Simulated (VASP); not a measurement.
# Be3Se2S (P6/mmm) in VASP: single point with PBE

Aim: the single point of Be3Se2S with PBE.

Everything below comes from runs of VASP 6.6.1. Logs are shortened: lines on timing, memory, paths and dates and some standing lists are left out, and cuts for length are marked.

## (1) The cell of the first run

Symmetry: P6/mmm, No. 191, hexagonal system. The conventional cell has a = 6.971 Å, b = 6.971 Å, c = 3.597 Å, α = 90.00°, β = 90.00°, γ = 120.00°. Be (site symmetry mmm) has 2 Se at 2.01 Å within 2.7 Å. Within 2.7 Å of Se (site symmetry -6m2) lie 3 Be at 2.01 Å. Within 4.7 Å of S (site symmetry 6/mmm) lie 2 S at 3.60 Å and 12 Be at 3.92 Å and 12 Se at 4.41 Å.

The cell was generated, and may not be a known phase.

## (2) Single point, PBE

Contents of INCAR:

```
  PREC = Accurate
  ENCUT = 600
  EDIFF = 1E-6
  ISMEAR = 0
  SIGMA = 0.15
  LREAL = F
  LASPH = T
  NELM = 120
  ALGO = Normal
  ISIF = 2
  LWAVE = F
  LCHARG = F
  GGA = PE
  NBANDS = 21
  GGA_COMPAT = F
```

Contents of KPOINTS:

```
regular mesh
0
Gamma
  3 3 3
```

Contents of POSCAR:

```
Be3Se2S
1.0
    6.9706368907     -0.0000000036      0.0000000000
   -3.4853184422      6.0367486297      0.0000000000
    0.0000000000      0.0000000000      3.5970815559
Be Se S
3 2 1
Direct
    0.5000000000      0.0000000000      0.5000000000
    0.0000000000      0.5000000000      0.5000000000
    0.5000000000      0.5000000000      0.5000000000
    0.3333333333      0.6666666667      0.5000000000
    0.6666666667      0.3333333333      0.5000000000
    0.0000000000      0.0000000000      0.0000000000
```

Potentials or basis: VASP PAW PBE potentials, release 64 (Be, Se, S).

Launch:

```
$ cat potpaw_PBE.64/Be/POTCAR potpaw_PBE.64/Se/POTCAR potpaw_PBE.64/S/POTCAR > POTCAR
$ mpirun -np 1 vasp_std > vasp.out
```

OUTCAR:

```text
PREC = Accurate
   ENCUT = 600
   EDIFF = 1E-6
   ISMEAR = 0
   LREAL = F
   LASPH = T
   NELM = 120
   ISIF = 2
   GGA = PE

 ion  position               nearest neighbor table
   1  0.500  0.000  0.500-   4 2.01   5 2.01
   2  0.000  0.500  0.500-   4 2.01   5 2.01
   3  0.500  0.500  0.500-   4 2.01   5 2.01
   4  0.333  0.667  0.500-   1 2.01   2 2.01   3 2.01
   5  0.667  0.333  0.500-   1 2.01   2 2.01   3 2.01
   6  0.000  0.000  0.000-

  LATTYP: Found a hexagonal cell.
 ALAT       =     6.9706368907
 C/A-ratio  =     0.5160334145

  Lattice vectors:

 A1 = (   6.9706368907,  -0.0000000036,   0.0000000000)
 A2 = (  -3.4853184422,   6.0367486297,   0.0000000000)
 A3 = (   0.0000000000,   0.0000000000,   3.5970815559)

Analysis of symmetry for initial positions (statically):
=====================================================================
 Subroutine PRICEL returns:
 Original cell was already a primitive cell.

 Routine SETGRP: Setting up the symmetry group for a
 hexagonal supercell.

 Subroutine GETGRP returns: Found 24 space group operations
 (whereof 24 operations were pure point group operations)
 out of a pool of 24 trial point group operations.

The static configuration has the point symmetry D_6h.

Analysis of symmetry for dynamics (positions and initial velocities):
=====================================================================
 Subroutine PRICEL returns:
 Original cell was already a primitive cell.

 Routine SETGRP: Setting up the symmetry group for a
 hexagonal supercell.

 Subroutine GETGRP returns: Found 24 space group operations
 (whereof 24 operations were pure point group operations)
 out of a pool of 24 trial point group operations.

The dynamic configuration has the point symmetry D_6h.

 Subroutine INISYM returns: Found 24 space group operations
 (whereof 24 operations are pure point group operations),
 and found     1 'primitive' translations

----------------------------------------------------------------------------------------

                                     Primitive cell

  volume of cell :     151.3651

  direct lattice vectors                    reciprocal lattice vectors
     6.970636891 -0.000000004  0.000000000     0.143458914  0.082826043  0.000000000
    -3.485318442  6.036748630  0.000000000     0.000000000  0.165652086  0.000000000
     0.000000000  0.000000000  3.597081556     0.000000000  0.000000000  0.278003149

  length of vectors
     6.970636891  6.970636891  3.597081556     0.165652086  0.165652086  0.278003149

  position of ions in fractional coordinates (direct lattice)
     0.500000000  1.000000000  0.500000000
     0.000000000  0.500000000  0.500000000
     0.500000000  0.500000000  0.500000000
     0.333333333  0.666666667  0.500000000
     0.666666667  0.333333333  0.500000000
     0.000000000  0.000000000  0.000000000

  ion indices of the primitive-cell ions
   primitive index   ion index
                 1           1
                 2           2
                 3           3
                 4           4
                 5           5
                 6           6

----------------------------------------------------------------------------------------

 KPOINTS: regular mesh

Automatic generation of k-mesh.
 Grid dimensions read from file:
 generate k-points for:    3    3    3

 Generating k-lattice:

  Cartesian coordinates                     Fractional coordinates (reciprocal lattice)
     0.047819638  0.027608681  0.000000000     0.333333333  0.000000000  0.000000000
     0.000000000  0.055217362  0.000000000    -0.000000000  0.333333333  0.000000000
     0.000000000  0.000000000  0.092667716     0.000000000  0.000000000  0.333333333

  Length of vectors
     0.055217362  0.055217362  0.092667716

  Shift w.r.t. Gamma in fractional coordinates (k-lattice)
     0.000000000  0.000000000  0.000000000

 Subroutine IBZKPT returns following result:
 ===========================================

 Found      6 irreducible k-points:

 Following reciprocal coordinates:
            Coordinates               Weight
  0.000000  0.000000  0.000000      1.000000
  0.333333  0.000000  0.000000      6.000000
  0.333333  0.333333  0.000000      2.000000
  0.000000  0.000000  0.333333      2.000000
  0.333333  0.000000  0.333333     12.000000
  0.333333  0.333333  0.333333      4.000000
   k-points           NKPTS =      6   k-points in BZ     NKDIM =      6   number of bands    NBANDS=     21
   number of dos      NEDOS =    301   number of ions     NIONS =      6
   total plane-waves  NPLWV =  94080
   dimension x,y,z NGX =    56 NGY =   56 NGZ =   30
   dimension x,y,z NGXF=   112 NGYF=  112 NGZF=   60
   ions per type =               3   2   1
   NGX,Y,Z   is equivalent  to a cutoff of  13.36, 13.36, 13.87 a.u.
   NGXF,Y,Z  is equivalent  to a cutoff of  26.71, 26.71, 27.73 a.u.
 SYSTEM =  unknown system
   PREC   = accura    normal or accurate (medium, high low for compatibility)
   ISTART =      0    job   : 0-new  1-cont  2-samecut
   ICHARG =      2    charge: 1-file 2-atom 10-const
   ISPIN  =      1    spin polarized calculation?
   LNONCOLLINEAR =      F non collinear calculations
   LSORBIT =      F    spin-orbit coupling
   LASPH  =      T    aspherical Exc in radial PAW
   ENCUT  =  600.0 eV  44.10 Ry    6.64 a.u.  13.92 13.92  7.18*2*pi/ulx,y,z
   NELM   =    120;   NELMIN=  2; NELMDL= -5     # of ELM steps
   EDIFF  = 0.1E-05   stopping-criterion for ELM
   LREAL  =      F    real-space projection
   EDIFFG = 0.1E-04   stopping-criterion for IOM
   NSW    =      0    number of steps for IOM
   IBRION =     -1    ionic relax: 0-MD 1-quasi-New 2-CG
   NFREE  =      0    steps in history (QN), initial steepest desc. (CG)
   ISIF   =      2    stress and relaxation
   ISYM   =      2    0-nonsym 1-usesym 2-fastsym
   POTIM  = 0.5000    time-step for ionic-motion
   TEBEG  =    0.0;   TEEND  =   0.0 temperature during run
   PSTRESS=    0.0 pullay stress
   NELECT =      24.0000    total number of electrons
   NUPDOWN=      -1.0000    fix difference up-down
   EMIN   =  10.00;   EMAX   =-10.00  energy-range for DOS
   EFERMI =   0.00;   METHOD = LEGACY
   ISMEAR =     0;   SIGMA  =   0.15  broadening in eV -4-tet -1-fermi 0-gaus
   EFERMI_NEDOS =   21; number of points for ismear=-14 and -15
   IALGO  =     38    algorithm
   IMIX   =      4    mixing-type and parameters
     AMIX     =   0.40;   BMIX     =  1.00
     AMIX_MAG =   1.60;   BMIX_MAG =  1.00
  volume/ion in A,a.u.               =      25.23       170.24
  Fermi-wavevector in a.u.,A,eV,Ry     =   0.886074  1.674437 10.682302  0.785127
  Thomas-Fermi vector in A             =   2.007192
   LORBIT       =      0    0 simple, 1 ext, 2 COOP (PROOUT), +10 PAW based schemes
   GGA     = PE    functional components
   LHFCALC =     F    Hartree Fock is set to
   AEXX    =    0.0000 exact exchange contribution
   IVDW    =     0    specifies the selected vdW correction
   LEPSILON=     F    determine dielectric tensor
   LRPA    =     F    only Hartree local field effects (RPA)
 non-spin polarized calculation
 Gauss-broadening in eV      SIGMA  =   0.15
  energy-cutoff  :      600.00
  volume of cell :      151.37
 maximum number of plane-waves:      5055
 NGX is ok and might be reduce to    56

 number of electron      23.9999999 magnetization

 Free energy of the ion-electron system (eV)
  ---------------------------------------------------
  ext. energy  EPLUGINS =         0.00000000
  ---------------------------------------------------
  free energy    TOTEN  =       -18.76331944 eV

  energy without entropy =      -18.69754434  energy(sigma->0) =      -18.73043189

 E-fermi :   2.3252     XC(G=0):  -7.7716

 val. band max:        2.2035826009   @ k =   0.3333   0.3333   0.0000
 cond. band min:       2.3341625466   @ k =   0.3333   0.3333   0.3333
 fundamental gap:      0.1305799457
 Fermi energy:         2.3251836572

 k-point     1 :       0.0000    0.0000    0.0000
  band No.  band energies     occupation
      1     -13.3000      2.00000
      2     -13.1735      2.00000
      3      -8.9506      2.00000
      4      -4.8151      2.00000
      5      -4.8151      2.00000
      6      -4.1481      2.00000
      7      -4.1481      2.00000
      8      -0.7938      2.00000
      9       0.2171      2.00000
     10       0.4236      2.00000
     11       0.4236      2.00000
     12       2.1003      1.96604
     13       2.4450      0.25860
     14       3.7564      0.00000
     15       3.7564      0.00000
     16       5.3432      0.00000
     17       5.3432      0.00000
     18       5.3799      0.00000
     19       5.7323      0.00000
     20       5.7323      0.00000
     21       6.9004      0.00000

 k-point     2 :       0.3333    0.0000    0.0000
  band No.  band energies     occupation
      1     -13.2719      2.00000
      2     -13.1996      2.00000
      3      -8.9689      2.00000
      4      -4.9486      2.00000
      5      -4.7663      2.00000
      6      -4.1741      2.00000
      7      -3.9642      2.00000
      8      -0.6185      2.00000
      9      -0.0489      2.00000
     10       0.3833      2.00000
     11       0.5726      2.00000
     12       2.4288      0.32858
     13       2.5903      0.01245
     14       3.3877      0.00000
     15       3.3949      0.00000
     16       4.1510      0.00000
     17       5.2596      0.00000
     18       5.3232      0.00000
     19       5.9688      0.00000
     20       7.1185      0.00000
     21       7.1320      0.00000

 k-point     3 :       0.3333    0.3333    0.0000
  band No.  band energies     occupation
      1     -13.2353      2.00000
      2     -13.2353      2.00000
      3      -8.9790      2.00000
      4      -4.9766      2.00000
      5      -4.5262      2.00000
      6      -4.5262      2.00000
      7      -3.8136      2.00000
      8      -0.3545      2.00000
      9      -0.3545      2.00000
     10       0.7051      2.00000
     11       0.7051      2.00000
     12       2.2036      1.74840
     13       2.4148      0.39822
     14       2.8915      0.00000
     15       2.8915      0.00000
     16       5.2471      0.00000
     17       5.2471      0.00000
     18       5.3435      0.00000
     19       6.7362      0.00000
     20       6.8482      0.00000
     21       6.8482      0.00000

 k-point     4 :       0.0000    0.0000    0.3333
  band No.  band energies     occupation
      1     -12.9977      2.00000
      2     -12.9218      2.00000
      3      -8.6755      2.00000
      4      -4.3644      2.00000
      5      -4.3644      2.00000
      6      -3.8835      2.00000
      7      -3.8835      2.00000
      8      -3.1113      2.00000
      9      -1.8637      2.00000
     10       0.4189      2.00000
     11       0.9556      2.00000
     12       0.9556      2.00000
     13       2.3729      0.65291
     14       2.3729      0.65291
     15       3.4839      0.00000
     16       3.4839      0.00000
     17       3.6803      0.00000
     18       5.8223      0.00000
     19       6.7381      0.00000
     20       7.0186      0.00000
     21       7.0186      0.00000

 k-point     5 :       0.3333    0.0000    0.3333
  band No.  band energies     occupation
      1     -12.9809      2.00000
      2     -12.9374      2.00000
      3      -8.6785      2.00000
      4      -4.4846      2.00000
      5      -4.3768      2.00000
      6      -3.9022      2.00000
      7      -3.7301      2.00000
      8      -2.9268      2.00000
      9      -2.2138      2.00000
     10       0.4915      2.00000
     11       0.9411      2.00000
     12       1.0492      2.00000
     13       2.4452      0.25785
     14       2.8783      0.00000
     15       3.4042      0.00000
     16       3.6614      0.00000
     17       4.1508      0.00000
     18       4.7279      0.00000
     19       5.6410      0.00000
     20       6.6711      0.00000
     21       8.1371      0.00000

 k-point     6 :       0.3333    0.3333    0.3333
  band No.  band energies     occupation
      1     -12.9588      2.00000
      2     -12.9588      2.00000
      3      -8.6802      2.00000
      4      -4.5735      2.00000
      5      -4.1603      2.00000
      6      -4.1603      2.00000
      7      -3.6008      2.00000
      8      -2.6105      2.00000
      9      -2.6105      2.00000
     10       0.4612      2.00000
     11       1.1081      2.00000
     12       1.1081      2.00000
     13       2.3342      0.93254
     14       3.1537      0.00000
     15       3.5979      0.00000
     16       3.5979      0.00000
     17       4.4088      0.00000
     18       4.4088      0.00000
     19       5.6360      0.00000
     20       5.6360      0.00000
     21       8.4992      0.00000

------------------------ aborting loop because EDIFF is reached ----------------------------------------

  FORCE on cell =-STRESS in cart. coord.  units (eV):
  Direction    XX          YY          ZZ          XY          YZ          ZX
  --------------------------------------------------------------------------------------
  -------------------------------------------------------------------------------------
  Total        0.3730616      0.3730616      0.1186334      0.0000000      0.0000000      0.0000000
  in kB        3.9488013      3.9488013      1.2557165      0.0000000      0.0000000      0.0000000
  external PRESSURE =       3.0511063 kB  Pullay stress =       0.0000000 kB

 VOLUME and BASIS-vectors are now :
 -----------------------------------------------------------------------------
  energy-cutoff  :      600.00
  volume of cell :      151.37
      direct lattice vectors                 reciprocal lattice vectors
     6.970636891 -0.000000004  0.000000000     0.143458914  0.082826043  0.000000000
    -3.485318442  6.036748630  0.000000000     0.000000000  0.165652086  0.000000000
     0.000000000  0.000000000  3.597081556     0.000000000  0.000000000  0.278003149

 POSITION                                       TOTAL-FORCE (eV/Angst)
 -----------------------------------------------------------------------------------
      3.48532     -0.00000      1.79854         0.000000     -0.000000      0.000000
     -1.74266      3.01837      1.79854         0.000000     -0.000000      0.000000
      1.74266      3.01837      1.79854         0.000000     -0.000000      0.000000
      0.00000      4.02450      1.79854        -0.000000      0.000000      0.000000
      3.48532      2.01225      1.79854         0.000000      0.000000      0.000000
      0.00000      0.00000      0.00000         0.000000     -0.000000      0.000000
 -----------------------------------------------------------------------------------
    total drift:                                0.000000     -0.000000      0.000000

  FREE ENERGIE OF THE ION-ELECTRON SYSTEM (eV)
  ---------------------------------------------------
  free  energy   TOTEN  =       -18.7633194422 eV

  energy  without entropy=      -18.6975443445  energy(sigma->0) =      -18.73043189
```

Wall time 53 s (1 thread of Intel Xeon 8481C, shared host); peak memory 0.29 GiB.

What came out:

```
Free energy            : -18.7633 eV
Pressure               : 0.3 GPa
Band gap on the k mesh : zero (bands 12 and 13 overlap by 0.09 eV)
```

Levels at points of the mesh, in eV from the Fermi level:
```csv
k point,band 8,band 9,band 10,band 11,band 12,band 13,band 14,band 15,band 16,band 17
"(0.00, 0.00, 0.00)",-3.12,-2.11,-1.90,-1.90,-0.22,0.12,1.43,1.43,3.02,3.02
```

Caveat: the k points lie up to 0.58 Å⁻¹ apart; semilocal functionals underestimate gaps, and a narrow one can read as zero.

The gap in the log of VASP goes by the Fermi energy; the results here count the filled bands.